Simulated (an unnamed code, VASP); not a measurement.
# AlNi3: VASP beside the unnamed code

```
Al Ni
1.0
     0.00000    3.02228    2.68647
     3.02228    0.00000    2.68647
     3.02228    3.02228    0.00000
Al Ni
1 3
Direct
  0.50000 0.50000 0.50000
  0.25000 0.25000 0.25000
  0.00000 0.00000 0.00000
  0.75000 0.75000 0.75000
```

Change from the starting cell: strain +0.080 along x and y, -0.040 along z, atoms carried along.

Alike in both runs: task single point; functional PBEsol; k mesh 14 × 14 × 14; occupations gaussian, width 0.15 eV; no spin polarisation.

|  | VASP | unnamed code |
| --- | --- | --- |
| version | VASP 6.6.1 | unnamed code |
| potentials or method | VASP PAW PBE potentials, release 64 (Al, Ni) | scalar-relativistic, plane waves, PAW |
| plane-wave cutoff (eV) | 520 | 420 |
| valence electrons in the cell | 33 | 57 |

```csv
,VASP,unnamed code,unnamed code less VASP
gap on the k mesh at the Fermi level (eV),none,none,-
pressure (GPa),-16.8,-17.1,-0.22
"traceless stress, the component that is largest in VASP (GPa)",1.83,1.73,-0.099
```

VASP's potentials were made for PBE, not for PBEsol. A gap of «none» marks a metal or a gap that the smearing closes. VASP's potentials hold 33 valence electrons a cell and the unnamed code's 57, so a difference there can come from the potentials and not from the codes.

Time and hardware:

|  | VASP | unnamed code |
| --- | --- | --- |
| wall time | not given | 10 s |
| run on | 1 core | 2 threads |
| processor | Intel Xeon 6975P-C (Granite Rapids) | Intel Xeon Platinum 8488C (Sapphire Rapids) |
| launch command | `mpirun -np 1 vasp_std > vasp.out` | `dft run input.yaml --threads 2 --pin off --max-ram 5120MiB --backend cpu --events-out ev --progress --plain --runs-dir out` |

Each time is that of a single run on a host shared with other jobs, which can slow it. A time includes anything else that the run computed. The unnamed code was a development build.
